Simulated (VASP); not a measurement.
# GaP (F-43m) in VASP: further runs

Runs on GaP. Level: r2SCAN. Tasks: relaxation of cell and atoms, single point.

Program: VASP 6.6.1. These are calculated values, not measurements. Logs are shortened: lines on timing, memory, paths and dates and some standing lists are left out, and cuts for length are marked.

**1. The cell of the first run**

Symmetry: F-43m, No. 216, cubic system. Conventional cell: a = 5.451 Å, b = 5.451 Å, c = 5.451 Å, α = 90.00°, β = 90.00°, γ = 90.00°. Within 3.1 Å of Ga (site symmetry -43m) lie 4 P at 2.36 Å. P (site symmetry -43m) has 4 Ga at 2.36 Å within 3.1 Å.

**2. Relaxation of cell and atoms, r2SCAN**

POSCAR

```
GaP
1.0
    0.0000000000      2.7255000000      2.7255000000
    2.7255000000      0.0000000000      2.7255000000
    2.7255000000      2.7255000000      0.0000000000
Ga P
1 1
Direct
    0.0000000000      0.0000000000      0.0000000000
    0.2500000000      0.2500000000      0.2500000000
```

INCAR.step1

```
SYSTEM = GaP
PREC = Accurate
ENCUT = 550
ISMEAR = 0
SIGMA = 0.02
LREAL = .False.
LASPH = .True.
NELM = 120
GGA = PE
ALGO = Normal
EDIFF = 1E-5
LWAVE = .True.
LCHARG = .False.
GGA_COMPAT = .False.
IBRION = 2
ISIF = 3
EDIFFG = -0.005
NELMIN = 4
NSW = 100
```

INCAR.step2

```
SYSTEM = GaP
PREC = Accurate
ENCUT = 550
EDIFF = 1E-7
ISMEAR = 0
SIGMA = 0.02
LREAL = .False.
LASPH = .True.
NELM = 120
ALGO = Normal
ISIF = 3
LWAVE = .False.
LCHARG = .False.
METAGGA = R2SCAN
LMIXTAU = .True.
IBRION = 2
NSW = 100
EDIFFG = -0.002
ISTART = 1
GGA_COMPAT = .False.
NELMIN = 4
```

KPOINTS

```
regular mesh
0
Gamma
  8 8 8
  0 0 0
```

Potentials or basis: VASP PAW PBE potentials, release 64 (Ga_d, P).

The run is started by

```sh
cat potpaw_PBE.64/Ga_d/POTCAR potpaw_PBE.64/P/POTCAR > POTCAR
cp INCAR.step1 INCAR
mpirun -np 1 vasp_std > vasp.out
cp INCAR.step2 INCAR
mpirun -np 1 vasp_std > vasp.out
```

OUTCAR:

```text
SYSTEM = GaP
   PREC = Accurate
   ENCUT = 550
   EDIFF = 1E-7
   ISMEAR = 0
   LREAL = .False.
   LASPH = .True.
   NELM = 120
   ISIF = 3
   METAGGA = R2SCAN
   IBRION = 2
   NSW = 100
   EDIFFG = -0.002
   ISTART = 1
   NELMIN = 4

 ion  position               nearest neighbor table
   1  0.000  0.000  0.000-   2 2.36   2 2.36   2 2.36   2 2.36
   2  0.250  0.250  0.250-   1 2.36   1 2.36   1 2.36   1 2.36

  LATTYP: Found a face centered cubic cell.
 ALAT       =     5.4510000000

  Lattice vectors:

 A1 = (   0.0000000000,   2.7255000000,   2.7255000000)
 A2 = (   2.7255000000,   0.0000000000,   2.7255000000)
 A3 = (   2.7255000000,   2.7255000000,   0.0000000000)

Analysis of symmetry for initial positions (statically):
=====================================================================
 Subroutine PRICEL returns:
 Original cell was already a primitive cell.

 Routine SETGRP: Setting up the symmetry group for a
 face centered cubic supercell.

 Subroutine GETGRP returns: Found 24 space group operations
 (whereof 24 operations were pure point group operations)
 out of a pool of 48 trial point group operations.

The static configuration has the point symmetry T_d .

Analysis of symmetry for dynamics (positions and initial velocities):
=====================================================================
 Subroutine PRICEL returns:
 Original cell was already a primitive cell.

 Routine SETGRP: Setting up the symmetry group for a
 face centered cubic supercell.

 Subroutine GETGRP returns: Found 24 space group operations
 (whereof 24 operations were pure point group operations)
 out of a pool of 48 trial point group operations.

The dynamic configuration has the point symmetry T_d .

 Subroutine INISYM returns: Found 24 space group operations
 (whereof 24 operations are pure point group operations),
 and found     1 'primitive' translations

----------------------------------------------------------------------------------------

                                     Primitive cell

  volume of cell :      40.4919

  direct lattice vectors                    reciprocal lattice vectors
     0.000000000  2.725500000  2.725500000    -0.183452578  0.183452578  0.183452578
     2.725500000  0.000000000  2.725500000     0.183452578 -0.183452578  0.183452578
     2.725500000  2.725500000  0.000000000     0.183452578  0.183452578 -0.183452578

  length of vectors
     3.854439064  3.854439064  3.854439064     0.317749185  0.317749185  0.317749185

  position of ions in fractional coordinates (direct lattice)
     0.000000000  0.000000000  0.000000000
     0.250000000  0.250000000  0.250000000

  ion indices of the primitive-cell ions
   primitive index   ion index
                 1           1
                 2           2

----------------------------------------------------------------------------------------

 KPOINTS: regular mesh

Automatic generation of k-mesh.
 Grid dimensions read from file:
 generate k-points for:    8    8    8

 Generating k-lattice:

  Cartesian coordinates                     Fractional coordinates (reciprocal lattice)
    -0.022931572  0.022931572  0.022931572     0.125000000  0.000000000  0.000000000
     0.022931572 -0.022931572  0.022931572     0.000000000  0.125000000  0.000000000
     0.022931572  0.022931572 -0.022931572     0.000000000  0.000000000  0.125000000

  Length of vectors
     0.039718648  0.039718648  0.039718648

  Shift w.r.t. Gamma in fractional coordinates (k-lattice)
     0.000000000  0.000000000  0.000000000

 Subroutine IBZKPT returns following result:
 ===========================================

 Found     29 irreducible k-points:

 Following reciprocal coordinates:
            Coordinates               Weight
  0.000000  0.000000  0.000000      1.000000
  0.125000  0.000000  0.000000      8.000000
  0.250000  0.000000  0.000000      8.000000
  0.375000  0.000000  0.000000      8.000000
  0.500000  0.000000  0.000000      4.000000
  0.125000  0.125000  0.000000      6.000000
[... 16 lines left out ...]
  0.500000  0.250000  0.125000     48.000000
 -0.375000  0.250000  0.125000     24.000000
 [... further k-points ...]
   k-points           NKPTS =     29   k-points in BZ     NKDIM =     29   number of bands    NBANDS=     13
   number of dos      NEDOS =    301   number of ions     NIONS =      2
   total plane-waves  NPLWV =  27000
   dimension x,y,z NGX =    30 NGY =   30 NGZ =   30
   dimension x,y,z NGXF=    60 NGYF=   60 NGZF=   60
   ions per type =               1   1
   NGX,Y,Z   is equivalent  to a cutoff of  12.94, 12.94, 12.94 a.u.
   NGXF,Y,Z  is equivalent  to a cutoff of  25.88, 25.88, 25.88 a.u.
 SYSTEM =  GaP
   PREC   = accura    normal or accurate (medium, high low for compatibility)
   ISTART =      1    job   : 0-new  1-cont  2-samecut
   ICHARG =      0    charge: 1-file 2-atom 10-const
   ISPIN  =      1    spin polarized calculation?
   LNONCOLLINEAR =      F non collinear calculations
   LSORBIT =      F    spin-orbit coupling
   LASPH  =      T    aspherical Exc in radial PAW
   ENCUT  =  550.0 eV  40.42 Ry    6.36 a.u.   7.37  7.37  7.37*2*pi/ulx,y,z
   NELM   =    120;   NELMIN=  4; NELMDL=  0     # of ELM steps
   EDIFF  = 0.1E-06   stopping-criterion for ELM
   LREAL  =      F    real-space projection
   EDIFFG = -.2E-02   stopping-criterion for IOM
   NSW    =    100    number of steps for IOM
   IBRION =      2    ionic relax: 0-MD 1-quasi-New 2-CG
   NFREE  =      1    steps in history (QN), initial steepest desc. (CG)
   ISIF   =      3    stress and relaxation
   ISYM   =      2    0-nonsym 1-usesym 2-fastsym
   POTIM  = 0.5000    time-step for ionic-motion
   TEBEG  =    0.0;   TEEND  =   0.0 temperature during run
   PSTRESS=    0.0 pullay stress
   NELECT =      18.0000    total number of electrons
   NUPDOWN=      -1.0000    fix difference up-down
   EMIN   =  10.00;   EMAX   =-10.00  energy-range for DOS
   EFERMI =   0.00;   METHOD = LEGACY
   ISMEAR =     0;   SIGMA  =   0.02  broadening in eV -4-tet -1-fermi 0-gaus
   EFERMI_NEDOS =   21; number of points for ismear=-14 and -15
   IALGO  =     38    algorithm
   IMIX   =      4    mixing-type and parameters
     AMIX     =   0.40;   BMIX     =  1.00
     AMIX_MAG =   1.60;   BMIX_MAG =  1.00
  volume/ion in A,a.u.               =      20.25       136.63
  Fermi-wavevector in a.u.,A,eV,Ry     =   1.249423  2.361067 21.239480  1.561058
  Thomas-Fermi vector in A             =   2.383464
   LORBIT       =      0    0 simple, 1 ext, 2 COOP (PROOUT), +10 PAW based schemes
   METAGGA = R2SCAN    functional components
   LHFCALC =     F    Hartree Fock is set to
   AEXX    =    0.0000 exact exchange contribution
   IVDW    =     0    specifies the selected vdW correction
   LEPSILON=     F    determine dielectric tensor
   LRPA    =     F    only Hartree local field effects (RPA)
 conjugate gradient relaxation of ions
 non-spin polarized calculation
 Gauss-broadening in eV      SIGMA  =   0.02
  energy-cutoff  :      550.00
  volume of cell :       40.49
 maximum number of plane-waves:      1243
 NGX is ok and might be reduce to    30

--------------------------------------- Ionic step        1  -------------------------------------------

 number of electron      17.9999989 magnetization

 Free energy of the ion-electron system (eV)
  ---------------------------------------------------
  ext. energy  EPLUGINS =         0.00000000
  ---------------------------------------------------
  free energy    TOTEN  =       -21.46301080 eV

  energy without entropy =      -21.46301080  energy(sigma->0) =      -21.46301080

------------------------ aborting loop because EDIFF is reached ----------------------------------------

  FORCE on cell =-STRESS in cart. coord.  units (eV):
  Direction    XX          YY          ZZ          XY          YZ          ZX
  --------------------------------------------------------------------------------------
  -------------------------------------------------------------------------------------
  Total       -0.0140355     -0.0140355     -0.0140355      0.0000000     -0.0000000     -0.0000000
  in kB       -0.5553547     -0.5553547     -0.5553547      0.0000000     -0.0000000     -0.0000000
  external PRESSURE =      -0.5553547 kB  Pullay stress =       0.0000000 kB

 VOLUME and BASIS-vectors are now :
 -----------------------------------------------------------------------------
  energy-cutoff  :      550.00
  volume of cell :       40.49
      direct lattice vectors                 reciprocal lattice vectors
     0.000000000  2.725500000  2.725500000    -0.183452578  0.183452578  0.183452578
     2.725500000  0.000000000  2.725500000     0.183452578 -0.183452578  0.183452578
     2.725500000  2.725500000  0.000000000     0.183452578  0.183452578 -0.183452578
[... 73 lines left out ...]
 POSITION                                       TOTAL-FORCE (eV/Angst)
 -----------------------------------------------------------------------------------
      0.00000      0.00000      0.00000        -0.000000     -0.000000     -0.000000
      1.36236      1.36236      1.36236         0.000000      0.000000      0.000000
 -----------------------------------------------------------------------------------
    total drift:                               -0.000002     -0.000002     -0.000002

  FREE ENERGIE OF THE ION-ELECTRON SYSTEM (eV)
  ---------------------------------------------------
  free  energy   TOTEN  =       -21.4630203136 eV

  energy  without entropy=      -21.4630203136  energy(sigma->0) =      -21.46302031

--------------------------------------- Ionic step        4  -------------------------------------------

 number of electron      17.9999988 magnetization

 Free energy of the ion-electron system (eV)
  ---------------------------------------------------
  ext. energy  EPLUGINS =         0.00000000
  ---------------------------------------------------
  free energy    TOTEN  =       -21.46301919 eV

  energy without entropy =      -21.46301919  energy(sigma->0) =      -21.46301919

 E-fermi :   4.5485     XC(G=0): -10.5504

 val. band max:        4.4652947057   @ k =   0.0000   0.0000   0.0000
 cond. band min:       6.3671020932   @ k =   0.3750   0.3750   0.0000
 fundamental gap:      1.9018073875
 Fermi energy:         4.5485304221

 k-point     1 :       0.0000    0.0000    0.0000
  band No.  band energies     occupation
      1     -10.5246      2.00000
      2     -10.5246      2.00000
      3     -10.5246      2.00000
      4     -10.4108      2.00000
      5     -10.4108      2.00000
      6      -8.5587      2.00000
      7       4.4653      2.00000
      8       4.4653      2.00000
      9       4.4653      2.00000
     10       6.8121      0.00000
     11       8.6561      0.00000
     12       8.6561      0.00000
     13       8.6561      0.00000

 k-point     2 :       0.1250    0.0000    0.0000
  band No.  band energies     occupation
      1     -10.5409      2.00000
      2     -10.5195      2.00000
      3     -10.5195      2.00000
      4     -10.4108      2.00000
      5     -10.4108      2.00000
      6      -8.3450      2.00000
      7       2.8401      2.00000
      8       4.2269      2.00000
      9       4.2269      2.00000
     10       7.3514      0.00000
     11       9.0227      0.00000
[... 339 lines left out ...]
 k-point    24 :      -0.3750    0.2500    0.1250
  band No.  band energies     occupation
      1     -10.6252      2.00000
      2     -10.4898      2.00000
      3     -10.4779      2.00000
      4     -10.4163      2.00000
      5     -10.4031      2.00000
      6      -5.9729      2.00000
      7      -2.1509      2.00000
      8       1.1757      2.00000
      9       2.4546      2.00000
     10       8.2908      0.00000
     11       9.1131      0.00000
     12      11.3884      0.00000
     13      12.9035      0.00000

 [... further k-points ...]
[... 5 lines left out ...]
  --------------------------------------------------------------------------------------
  -------------------------------------------------------------------------------------
  Total        0.0004455      0.0004455      0.0004455     -0.0000000      0.0000000      0.0000000
  in kB        0.0176380      0.0176380      0.0176380     -0.0000000      0.0000000      0.0000000
  external PRESSURE =       0.0176380 kB  Pullay stress =       0.0000000 kB

 VOLUME and BASIS-vectors are now :
 -----------------------------------------------------------------------------
  energy-cutoff  :      550.00
  volume of cell :       40.47
      direct lattice vectors                 reciprocal lattice vectors
     0.000000000  2.724961051  2.724961051    -0.183488861  0.183488861  0.183488861
     2.724961051 -0.000000000  2.724961051     0.183488861 -0.183488861  0.183488861
     2.724961051  2.724961051  0.000000000     0.183488861  0.183488861 -0.183488861

 POSITION                                       TOTAL-FORCE (eV/Angst)
 -----------------------------------------------------------------------------------
      0.00000      0.00000      0.00000         0.000000      0.000000      0.000000
      1.36248      1.36248      1.36248        -0.000000     -0.000000     -0.000000
 -----------------------------------------------------------------------------------
    total drift:                               -0.000002     -0.000002     -0.000002

  FREE ENERGIE OF THE ION-ELECTRON SYSTEM (eV)
  ---------------------------------------------------
  free  energy   TOTEN  =       -21.4630191878 eV

  energy  without entropy=      -21.4630191878  energy(sigma->0) =      -21.46301919

 reached required accuracy - stopping structural energy minimisation
```

It took 4.8 min on 1 thread of Intel Xeon 8481C, shared host; peak memory 0.19 GiB.

Results:

```
Free energy                           : -21.4630 eV
Relaxed volume                        : 20.23 Å³/atom
Relaxed cell                          : a = 3.854 Å, b = 3.854 Å, c = 3.854 Å, α = 60.00°, β = 60.00°, γ = 60.00°
Space group after relaxing (to 0.1 Å) : F-43m (No. 216)
Energy gained by relaxing             : 0.0 meV/atom
Ionic steps                           : 4
Pressure after relaxing               : 0.0 GPa
Band gap on the k mesh                : 1.90 eV (least direct gap 2.35 eV)
```

Final structure:
```cif
data_structure
_symmetry_space_group_name_H-M 'P 1'
_symmetry_Int_Tables_number 1
_cell_length_a 3.8537
_cell_length_b 3.8537
_cell_length_c 3.8537
_cell_angle_alpha 60.000
_cell_angle_beta 60.000
_cell_angle_gamma 60.000
_cell_volume 40.47
loop_
_atom_site_label
_atom_site_type_symbol
_atom_site_fract_x
_atom_site_fract_y
_atom_site_fract_z
_atom_site_occupancy
Ga1 Ga 0.00000 0.00000 0.00000 1
P1 P 0.25000 0.25000 0.25000 1
```

Caveat: the PAW data sets were made with another functional, which shifts forces and pressure a little.

[end of part 1 of 2]
